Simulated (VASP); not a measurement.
Set up this calculation in VASP 6.6.1, as the native input.

```yaml
Task: single point
Functional: PBE
Potentials_or_basis: VASP PAW PBE potentials, release 64 (Zr_sv, In_d, Te)
Cutoff: 500 eV
k_mesh: 6 × 6 × 2
Occupations: gaussian, width 0.1 eV
Spin: no spin polarisation
Dipole_correction: no
Further_INCAR_settings: ALGO = Normal; EDIFF = 1e-06; NBANDS = 33
```

The structure of ZrIn2Te2 lies in POSCAR:

```
ZrIn2Te2
1.0
    3.7369414495      0.0000000000      0.0000000000
   -1.8684707247      3.2362862277      0.0000000000
    0.0000000000      0.0000000000     12.3663005284
Zr In Te
1 2 2
Direct
    0.0000000000      0.0000000000      0.0000000000
    0.6666666667      0.3333333333      0.3879810745
    0.3333333333      0.6666666667      0.6120189255
    0.6666666667      0.3333333333      0.8441088200
    0.3333333333      0.6666666667      0.1558911800
```

The input as run:

INCAR

```
SYSTEM = ZrIn2Te2
  PREC = Accurate
  ENCUT = 500
  EDIFF = 1E-6
  ISMEAR = 0
  SIGMA = 0.1
  LREAL = .False.
  LASPH = .True.
  NELM = 120
  ALGO = Normal
  ISIF = 2
  LWAVE = .False.
  LCHARG = .False.
  GGA = PE
  NBANDS = 33
  GGA_COMPAT = .False.
```

KPOINTS

```
Automatic mesh
0
Gamma
  6 6 2
  0 0 0
```

Potentials or basis: VASP PAW PBE potentials, release 64 (Zr_sv, In_d, Te).

Command:

```sh
$ cat potpaw_PBE.64/Zr_sv/POTCAR potpaw_PBE.64/In_d/POTCAR potpaw_PBE.64/Te/POTCAR > POTCAR
$ mpirun -np 1 vasp_std > vasp.out
```

It gave:

```yaml
Pressure: 0.5 GPa
Largest_force: 0.121 eV/Å
Band_gap_on_the_k_mesh: zero (bands 25 and 26 overlap by 1.36 eV)
```

Caveat: spin-orbit coupling is left out, which moves the levels of the heavy elements.

Run time: 2.4 min on 1 thread of Intel Xeon 8481C, on a shared host, peak memory 0.28 GiB.
